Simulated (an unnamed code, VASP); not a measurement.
## Two plane-wave programs on CrCuO2

Contents of POSCAR:

```
CrCuO2
1.0
    1.4957705900      0.8635869300      5.7347765900
   -1.4957705900      0.8635869300      5.7347765900
    0.0000000000     -1.7271637900      5.7347765900
Cu O Cr
1 2 1
Direct
    0.0000000000      0.0000000000      0.0000000000
    0.1079200000      0.1079200000      0.1079200000
    0.8920800000      0.8920800000      0.8920800000
    0.5000000000      0.5000000000      0.5000000000
```

Contents of INCAR.step1:

```
  PREC = Accurate
  ENCUT = 660
  ISMEAR = -5
  SIGMA = 0.1
  LREAL = F
  LASPH = T
  NELM = 200
  ISPIN = 2
  MAGMOM = 1 0 0 -3
  LMAXMIX = 4
  LDAU = T
  LDAUTYPE = 2
  LDAUL = 2 -1 2
  LDAUU = 5.29 0 1.06
  LDAUJ = 0 0 0
  NBANDS = 30
  GGA = PE
  ALGO = Normal
  EDIFF = 1E-5
  LWAVE = T
  LCHARG = F
  GGA_COMPAT = F
```

File INCAR.step2:

```
  PREC = Accurate
  ENCUT = 660
  EDIFF = 1E-6
  ISMEAR = -5
  SIGMA = 0.1
  LREAL = F
  LASPH = T
  NELM = 200
  ALGO = Normal
  ISIF = 2
  LWAVE = F
  LCHARG = T
  ISPIN = 2
  MAGMOM = 1 0 0 -3
  LORBIT = 11
  LMAXMIX = 4
  LDAU = T
  LDAUTYPE = 2
  LDAUL = 2 -1 2
  LDAUU = 5.29 0 1.06
  LDAUJ = 0 0 0
  LDAUPRINT = 1
  METAGGA = R2SCAN
  LMIXTAU = T
  LELF = T
  LVHAR = T
  NBANDS = 30
  ISTART = 1
  GGA_COMPAT = F
```

Contents of KPOINTS:

```
Automatic mesh
0
Gamma
  7 7 7
```

Input for the unnamed code:

```yaml
crystal:
  lattice:
    - [1.49577059, 0.86358693, 5.73477659]
    - [-1.49577059, 0.86358693, 5.73477659]
    - [0.0, -1.72716379, 5.73477659]
  atoms:
    - { symbol: Cu, position: [0.0, 0.0, 0.0], spin: 1.0 }
    - { symbol: O, position: [0.10792, 0.10792, 0.10792] }
    - { symbol: O, position: [0.89208, 0.89208, 0.89208] }
    - { symbol: Cr, position: [0.5, 0.5, 0.5], spin: -3.0 }
kpoints:
  mp_grid: { grid: [7, 7, 7], shift: [0, 0, 0] }
  band_path:
    path:
      - [0.0, 0.0, 0.0]
      - [0.5, 0.5, 0.5]
      - [0.81821568, 0.18178432, 0.5]
      - [0.5, -0.18178432, 0.18178432]
      - [0.5, 0.0, 0.0]
      - [0.0, 0.0, 0.0]
      - [0.34089216, -0.34089216, 0.0]
      - [0.65910784, 0.0, 0.34089216]
      - [0.5, 0.0, 0.5]
      - [0.0, 0.0, 0.0]
    npoints: 6
magnetization:
  spin_polarized: true
scf:
  occupations: { method: tetrahedron }
  lower_state_search: "off"
  max_iter: 200
hamiltonian:
  pseudopotentials: { kind: paw }
  xc: r2scan
  hubbard:
    projectors: all-electron-ortho-atomic
    sites:
      - { species: Cr, l: d, u_eff: 1.06 }
      - { species: Cu, l: d, u_eff: 5.29 }
basis:
  ecutwfc: 500
  fft_grid_basis: typed
output:
  forces: true
  stress: true
  eigenvalues: true
  bader: true
  populations: true
  elf: true
  write_potential: true
  volumetric_format: npy
  dos:
    e_range: [-12, 8]
    de: 0.05
    projected: { site_lists: { Cr: [Cr], Cu: [Cu], O: [O] } }
checkpoint:
  read: saved_state
```

Alike in both runs: task single point; functional r2SCAN; k mesh 7 × 7 × 7; occupations tetrahedron; collinear spin; Hubbard terms Cr d U = 1.06 eV, Cu d U = 5.29 eV.

```csv
,VASP,unnamed code
version,VASP 6.6.1,unnamed code
potentials or method,"VASP PAW PBE potentials, release 64 (Cu, O, Cr_pv)",PAW plane waves
plane-wave cutoff (eV),660,500
valence electrons in the cell,35,45
```

VASP gave:

| Quantity | Value |
| --- | --- |
| gap on the k mesh at the Fermi level (eV) | 1.69 |
| pressure (GPa) | -2.3 |
| traceless stress, the component that is largest in VASP (GPa) | -3.07 |
| rms of the force components (eV/Å) | 0.082 |
| net moment per atom (μB) | 0.75 |
| size of the moment on the site where the two differ most (μB) | 2.91 |

**Question.** What did the unnamed code give for the same quantities?

**Answer.** gap on the k mesh at the Fermi level (eV): 2.33; pressure (GPa): -1.4; traceless stress, the component that is largest in VASP (GPa): 0.78; rms of the force components (eV/Å): 0.152; net moment per atom (μB): 0.75; size of the moment on the site where the two differ most (μB): 2.48.

VASP's potentials were made for PBE, not for r2SCAN. Site moments also hang on the region over which each program counts them. The programs project onto different local orbitals, so the same U acts differently, and such runs can settle in different states. Atom by atom the forces differ by 0.233 eV/Å (rms over components). VASP's potentials hold 35 valence electrons a cell and the unnamed code's 45, so a difference there can come from the potentials and not from the codes. The unnamed code's warnings: band table not solved further, product built on unsolved table, stability check not made, structure snapped to symmetry, tetrahedron derivatives may miss energy slope.
